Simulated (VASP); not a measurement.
The system is GdO.

```
CELL_PARAMETERS angstrom
0.00000 2.70000 2.70000
2.70000 0.00000 2.70000
2.70000 2.70000 0.00000
ATOMIC_POSITIONS crystal
Gd 0.00000 0.00000 0.00000
O 0.25000 0.25000 0.25000
```

Base run:

```yaml
Program: VASP 6.6.1
Functional: PBE
Potentials_or_basis: VASP PAW PBE potentials, release 64 (Gd, O)
Cutoff: 520 eV
k_mesh: 12 × 12 × 12
Occupations: fermi-dirac, width 0.03 eV
Spin: collinear spin, ferromagnetic start
Starting_moments: "[7.0, 0.0] μB"
```

Its results: pressure -0.6 GPa; net moment 7.57 μB per cell; site moments Gd +6.88; O -0.02 μB.

**Question.** The run is repeated on the same cell with these changes: functional from PBE to RPBE; further incar settings from ALGO = Normal; EDIFF = 1e-06; NBANDS = 23 to ALGO = Normal; EDIFF = 1e-07; NBANDS = 23. What comes out?

**Answer.** Pressure 2.0 GPa; net moment 7.70 μB per cell; site moments Gd +6.91; O -0.01 μB.

Caveats: a cell with one magnetic atom can't hold antiferromagnetic order, which such compounds often take; the PAW data sets were made with another functional, which shifts forces and pressure a little (at least some runs).

Wall times with 2 atoms in the input: PBE single point, 2.3 min; RPBE single point, 2.6 min. They ran on one MPI rank of virtual AMD Turin. Launch command: `mpirun -np 1 vasp_std > vasp.out`. Each time covers all that its run computed. The hosts were shared, so the times are rough.
